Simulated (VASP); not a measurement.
# Bi2TeO3 (P-62m) in VASP: further runs, part 2 of 2

VASP 6.6.1. The steps go on from the part before.

**3. Single point, PBE**

The input, INCAR:

```
  PREC = Accurate
  ENCUT = 520
  EDIFF = 1E-6
  ISMEAR = 0
  SIGMA = 0.02
  LREAL = False
  LASPH = True
  NELM = 100
  ALGO = Normal
  ISIF = 2
  LWAVE = False
  LCHARG = False
  GGA = PE
  NBANDS = 36
```

The input, KPOINTS:

```
Automatic mesh
0
Gamma
  6 6 4
```

The input, POSCAR:

```
Bi2TeO3
1.0
    6.5135352396      0.0000000000      0.0000000000
   -3.2567676198      5.6408869860      0.0000000000
    0.0000000000      0.0000000000      8.6899837775
Bi Te O
2 1 3
Direct
    0.0000000000      0.0000000000      0.1633141195
    0.0000000000      0.0000000000      0.8366858805
    0.0000000000      0.0000000000      0.5000000000
    0.2428383563      0.0000000000      0.0000000000
    0.0000000000      0.2428383563      0.0000000000
    0.7571616437      0.7571616437      0.0000000000
```

Potentials or basis: VASP PAW PBE potentials, release 64 (Bi_d, Te, O).

On the command line:

```bash
cat potpaw_PBE.64/Bi_d/POTCAR potpaw_PBE.64/Te/POTCAR potpaw_PBE.64/O/POTCAR > POTCAR
mpirun -np 1 vasp_std > vasp.out
```

OUTCAR:

```text
PREC = Accurate
   ENCUT = 520
   EDIFF = 1E-6
   ISMEAR = 0
   LREAL = False
   LASPH = True
   NELM = 100
   ISIF = 2
   GGA = PE

 ion  position               nearest neighbor table
   1  0.000  0.000  0.163-   4 2.13   5 2.13   6 2.13   2 2.84   3 2.93
   2  0.000  0.000  0.837-   4 2.13   5 2.13   6 2.13   1 2.84   3 2.93
   3  0.000  0.000  0.500-   1 2.93   2 2.93
   4  0.243  0.000  0.000-   1 2.13   2 2.13
   5  0.000  0.243  0.000-   1 2.13   2 2.13
   6  0.757  0.757  0.000-   1 2.13   2 2.13

  LATTYP: Found a hexagonal cell.
 ALAT       =     6.5135352396
 C/A-ratio  =     1.3341424369

  Lattice vectors:

 A1 = (   6.5135352396,   0.0000000000,   0.0000000000)
 A2 = (  -3.2567676198,   5.6408869860,   0.0000000000)
 A3 = (   0.0000000000,   0.0000000000,   8.6899837775)

Analysis of symmetry for initial positions (statically):
=====================================================================
 Subroutine PRICEL returns:
 Original cell was already a primitive cell.

 Routine SETGRP: Setting up the symmetry group for a
 hexagonal supercell.

 Subroutine GETGRP returns: Found 12 space group operations
 (whereof 12 operations were pure point group operations)
 out of a pool of 24 trial point group operations.

The static configuration has the point symmetry D_3h.

Analysis of symmetry for dynamics (positions and initial velocities):
=====================================================================
 Subroutine PRICEL returns:
 Original cell was already a primitive cell.

 Routine SETGRP: Setting up the symmetry group for a
 hexagonal supercell.

 Subroutine GETGRP returns: Found 12 space group operations
 (whereof 12 operations were pure point group operations)
 out of a pool of 24 trial point group operations.

The dynamic configuration has the point symmetry D_3h.

 Subroutine INISYM returns: Found 12 space group operations
 (whereof 12 operations are pure point group operations),
 and found     1 'primitive' translations

----------------------------------------------------------------------------------------

                                     Primitive cell

  volume of cell :     319.2884

  direct lattice vectors                    reciprocal lattice vectors
     6.513535240  0.000000000  0.000000000     0.153526459  0.088638542  0.000000000
    -3.256767620  5.640886986  0.000000000     0.000000000  0.177277085  0.000000000
     0.000000000  0.000000000  8.689983778     0.000000000  0.000000000  0.115075013

  length of vectors
     6.513535240  6.513535240  8.689983778     0.177277085  0.177277085  0.115075013

  position of ions in fractional coordinates (direct lattice)
     0.000000000  0.000000000  0.163314120
     0.000000000  0.000000000  0.836685880
     0.000000000  0.000000000  0.500000000
     0.242838356  0.000000000  0.000000000
     0.000000000  0.242838356  0.000000000
     0.757161644  0.757161644  0.000000000

  ion indices of the primitive-cell ions
   primitive index   ion index
                 1           1
                 2           2
                 3           3
                 4           4
[... 25 lines left out ...]
 ===========================================

 Found     21 irreducible k-points:

 Following reciprocal coordinates:
            Coordinates               Weight
  0.000000  0.000000  0.000000      1.000000
  0.166667  0.000000  0.000000      6.000000
  0.333333  0.000000  0.000000      6.000000
  0.500000  0.000000  0.000000      3.000000
  0.166667  0.166667  0.000000      6.000000
  0.333333  0.166667  0.000000     12.000000
[... 13 lines left out ...]
  0.333333  0.166667  0.500000     12.000000
  0.333333  0.333333  0.500000      2.000000
   k-points           NKPTS =     21   k-points in BZ     NKDIM =     21   number of bands    NBANDS=     36
   number of dos      NEDOS =    301   number of ions     NIONS =      6
   total plane-waves  NPLWV = 161280
   dimension x,y,z NGX =    48 NGY =   48 NGZ =   70
   dimension x,y,z NGXF=    96 NGYF=   96 NGZF=  140
   ions per type =               2   1   3
   NGX,Y,Z   is equivalent  to a cutoff of  12.25, 12.25, 13.39 a.u.
   NGXF,Y,Z  is equivalent  to a cutoff of  24.50, 24.50, 26.78 a.u.
 SYSTEM =  unknown system
   PREC   = accura    normal or accurate (medium, high low for compatibility)
   ISTART =      0    job   : 0-new  1-cont  2-samecut
   ICHARG =      2    charge: 1-file 2-atom 10-const
   ISPIN  =      1    spin polarized calculation?
   LNONCOLLINEAR =      F non collinear calculations
   LSORBIT =      F    spin-orbit coupling
   LASPH  =      T    aspherical Exc in radial PAW
   ENCUT  =  520.0 eV  38.22 Ry    6.18 a.u.  12.11 12.11 16.16*2*pi/ulx,y,z
   NELM   =    100;   NELMIN=  2; NELMDL= -5     # of ELM steps
   EDIFF  = 0.1E-05   stopping-criterion for ELM
   LREAL  =      F    real-space projection
   EDIFFG = 0.1E-04   stopping-criterion for IOM
   NSW    =      0    number of steps for IOM
   IBRION =     -1    ionic relax: 0-MD 1-quasi-New 2-CG
   NFREE  =      0    steps in history (QN), initial steepest desc. (CG)
   ISIF   =      2    stress and relaxation
   ISYM   =      2    0-nonsym 1-usesym 2-fastsym
   POTIM  = 0.5000    time-step for ionic-motion
   TEBEG  =    0.0;   TEEND  =   0.0 temperature during run
   PSTRESS=    0.0 pullay stress
   NELECT =      54.0000    total number of electrons
   NUPDOWN=      -1.0000    fix difference up-down
   EMIN   =  10.00;   EMAX   =-10.00  energy-range for DOS
   EFERMI =   0.00;   METHOD = LEGACY
   ISMEAR =     0;   SIGMA  =   0.02  broadening in eV -4-tet -1-fermi 0-gaus
   EFERMI_NEDOS =   21; number of points for ismear=-14 and -15
   IALGO  =     38    algorithm
   IMIX   =      4    mixing-type and parameters
     AMIX     =   0.40;   BMIX     =  1.00
     AMIX_MAG =   1.60;   BMIX_MAG =  1.00
  volume/ion in A,a.u.               =      53.21       359.11
  Fermi-wavevector in a.u.,A,eV,Ry     =   0.905340  1.710845 11.151886  0.819641
  Thomas-Fermi vector in A             =   2.028896
   LORBIT       =      0    0 simple, 1 ext, 2 COOP (PROOUT), +10 PAW based schemes
   GGA     = PE    functional components
   LHFCALC =     F    Hartree Fock is set to
   AEXX    =    0.0000 exact exchange contribution
   IVDW    =     0    specifies the selected vdW correction
   LEPSILON=     F    determine dielectric tensor
   LRPA    =     F    only Hartree local field effects (RPA)
 non-spin polarized calculation
 Gauss-broadening in eV      SIGMA  =   0.02
  energy-cutoff  :      520.00
  volume of cell :      319.29
 maximum number of plane-waves:      8624
   NGX = 25   NGY = 25   NGZ = 33

 number of electron      54.0000000 magnetization

 Free energy of the ion-electron system (eV)
  ---------------------------------------------------
  ext. energy  EPLUGINS =         0.00000000
  ---------------------------------------------------
  free energy    TOTEN  =       -27.29463935 eV

  energy without entropy =      -27.29463935  energy(sigma->0) =      -27.29463935

 E-fermi :  -1.9800     XC(G=0):  -5.2737

 val. band max:       -2.1404530169   @ k =   0.0000   0.0000   0.5000
 cond. band min:      -1.1563284701   @ k =   0.0000   0.0000   0.5000
 fundamental gap:      0.9841245468
 Fermi energy:        -1.9799877994

 k-point     1 :       0.0000    0.0000    0.0000
  band No.  band energies     occupation
      1     -24.9256      2.00000
      2     -24.9256      2.00000
      3     -24.8832      2.00000
      4     -24.5623      2.00000
      5     -24.5623      2.00000
      6     -24.5602      2.00000
[... 808 lines left out ...]
     35       4.5370      0.00000
     36       5.2533      0.00000

------------------------ aborting loop because EDIFF is reached ----------------------------------------

  FORCE on cell =-STRESS in cart. coord.  units (eV):
  Direction    XX          YY          ZZ          XY          YZ          ZX
  --------------------------------------------------------------------------------------
  -------------------------------------------------------------------------------------
  Total        0.1828077      0.1828077      0.1207571      0.0000000     -0.0000000      0.0000000
  in kB        0.9173221      0.9173221      0.6059549      0.0000000     -0.0000000      0.0000000
  external PRESSURE =       0.8135331 kB  Pullay stress =       0.0000000 kB

 VOLUME and BASIS-vectors are now :
 -----------------------------------------------------------------------------
  energy-cutoff  :      520.00
  volume of cell :      319.29
      direct lattice vectors                 reciprocal lattice vectors
     6.513535240  0.000000000  0.000000000     0.153526459  0.088638542  0.000000000
    -3.256767620  5.640886986  0.000000000     0.000000000  0.177277085  0.000000000
     0.000000000  0.000000000  8.689983778     0.000000000  0.000000000  0.115075013

 POSITION                                       TOTAL-FORCE (eV/Angst)
 -----------------------------------------------------------------------------------
      0.00000      0.00000      1.41920        -0.000000     -0.000000      0.105247
      0.00000      0.00000      7.27079        -0.000000     -0.000000     -0.105247
      0.00000      0.00000      4.34499        -0.000000     -0.000000      0.000000
      1.58174      0.00000      0.00000         0.080121     -0.000000     -0.000000
     -0.79087      1.36982      0.00000        -0.040061      0.069387     -0.000000
      2.46590      4.27106      0.00000        -0.040061     -0.069387      0.000000
 -----------------------------------------------------------------------------------
    total drift:                               -0.000000     -0.000001      0.000000

  FREE ENERGIE OF THE ION-ELECTRON SYSTEM (eV)
  ---------------------------------------------------
  free  energy   TOTEN  =       -27.2946393485 eV

  energy  without entropy=      -27.2946393485  energy(sigma->0) =      -27.29463935
```

stdout:

```text
POSCAR found type information on POSCAR BiTeO
 POSCAR found :  3 types and       6 ions
 scaLAPACK will be used
 LDA part: xc-table for (Slater+PW92), standard interpolation
 POSCAR, INCAR and KPOINTS ok, starting setup
 FFT: planning ... GRIDC
 FFT: planning ... GRID_SOFT
 FFT: planning ... GRID
 WAVECAR not read
 entering main loop
```

It took 5.1 min on 1 thread of Oxide Virtual Turin-like, shared host; peak memory 0.5 GiB.

Results:

| Quantity | Value |
| --- | --- |
| Free energy | -27.2946 eV |
| Pressure | 0.1 GPa |
| Largest force | 0.105 eV/Å |
| Band gap on the k mesh | 0.98 eV |

Forces in eV/Å, atoms in the order of the input:
```
Bi   0.000  0.000  0.105
Bi   0.000  0.000 -0.105
Te   0.000  0.000  0.000
O    0.080  0.000  0.000
O   -0.040  0.069  0.000
O   -0.040 -0.069  0.000
```

Levels at points of the mesh, in eV from the valence-band top:
| k point | band 25 | band 26 | band 27 | band 28 | band 29 | band 30 |
| --- | --- | --- | --- | --- | --- | --- |
| (0.00, 0.00, 0.00) | -0.29 | -0.07 | -0.07 | 1.52 | 3.79 | 3.79 |
| (0.50, 0.00, 0.00) | -0.24 | -0.22 | -0.11 | 1.53 | 3.60 | 3.60 |
| (0.00, 0.00, 0.50) | -0.29 | 0.00 | 0.00 | 0.98 | 3.06 | 3.06 |
| (0.50, 0.00, 0.50) | -0.22 | -0.14 | -0.03 | 1.06 | 2.72 | 2.96 |

Caveat: spin-orbit coupling is left out, which moves the levels of the heavy elements; this functional lacks dispersion, which binds layers or chains, so the pressure and a relaxed spacing across them are unreliable. A k mesh can miss the band edges.
